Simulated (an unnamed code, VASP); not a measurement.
# C in VASP and in the unnamed code

```
C
1.0
     3.66545    0.00000    0.00000
    -1.83273    3.17437    0.00000
     0.00000    0.00000    4.29980
C
9
Direct
  0.16223 0.24672 0.31595
  0.75328 0.91551 0.64928
  0.08449 0.83777 0.98261
  0.75328 0.83777 0.35072
  0.08449 0.24672 0.01739
  0.16223 0.91551 0.68405
  0.61105 0.38895 0.33333
  0.61105 0.22211 0.66667
  0.77789 0.38895 0.00000
```

Alike in both runs: task single point; functional PBE; k mesh 6 × 6 × 4; occupations gaussian, width 0.1 eV; no spin polarisation.

|  | VASP | unnamed code |
| --- | --- | --- |
| version | VASP 6.6.1 | unnamed code |
| potentials or method | VASP PAW PBE potentials, release 64 (C) | scalar-relativistic, plane waves, PAW |
| plane-wave cutoff (eV) | 520 | 420 |
| valence electrons in the cell | 36 | 36 |

The unnamed code gave:

* gap on the k mesh at the Fermi level (eV): none
* rms of the force components (eV/Å): 1.687

Problem. Which values does VASP return?

Solution. gap on the k mesh at the Fermi level (eV): none; rms of the force components (eV/Å): 1.692.

Atom by atom the forces differ by 0.034 eV/Å (rms over components). A gap of «none» marks a metal or a gap that the smearing closes.

The k mesh is coarse, so the values compare programs but aren't converged.

How long it took:

|  | VASP | unnamed code |
| --- | --- | --- |
| wall time | not given | 2.1 s |
| run on | 1 core | 1 thread |
| processor | AMD EPYC 9R45 (Zen 5) | Intel Xeon Platinum 8488C (Sapphire Rapids) |
| launch command | `mpirun -np 1 vasp_std > vasp.out` | `dft run input.yaml --threads 1 --pin off --max-ram 2560MiB --backend cpu --events-out ev --progress --plain --runs-dir out` |

Each time is that of a single run on a host shared with other jobs, which can slow it. A run may also have computed things that aren't shown. The unnamed code was a development build.
